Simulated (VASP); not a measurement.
A run of VASP 6.6.1:

File INCAR:

```
PREC = Accurate
ENCUT = 600
EDIFF = 1E-6
ISMEAR = -1
SIGMA = 0.1
LREAL = False
LASPH = True
NELM = 100
ALGO = Normal
ISIF = 3
LWAVE = False
LCHARG = False
GGA = PE
IBRION = 2
NSW = 60
EDIFFG = -0.01
```

KPOINTS

```
regular mesh
0
Gamma
  5 5 2
```

Contents of POSCAR:

```
SiAsPb
1.0
    3.7740220000      0.0000000000      0.0000000000
    0.0000000000      3.7740220000      0.0000000000
    0.0000000000      0.0000000000      8.4745610000
Si As Pb
2 2 2
Direct
    0.0000000000      0.0000000000      0.0000000000
    0.5000000000      0.5000000000      0.0000000000
    0.5000000000      0.0000000000      0.6090000000
    0.0000000000      0.5000000000      0.3910000000
    0.5000000000      0.0000000000      0.2560000000
    0.0000000000      0.5000000000      0.7440000000
```

Potentials or basis: VASP PAW PBE potentials, release 64 (Si, As, Pb_d).

Launch:

```sh
$ cat potpaw_PBE.64/Si/POTCAR potpaw_PBE.64/As/POTCAR potpaw_PBE.64/Pb_d/POTCAR > POTCAR
$ mpirun -np 1 vasp_std > vasp.out
```

Hardware: 1 thread of AMD EPYC 9R45 96-Core Processor (Zen 5) (shared host).

Question: How long does it take, and how much memory?

Answer: Run time: 8.2 min on 1 thread of AMD EPYC 9R45 96-Core Processor (Zen 5), with other jobs on the host, peak memory 0.25 GiB. Counts: scf iterations 240, k points 12, ion steps 30.
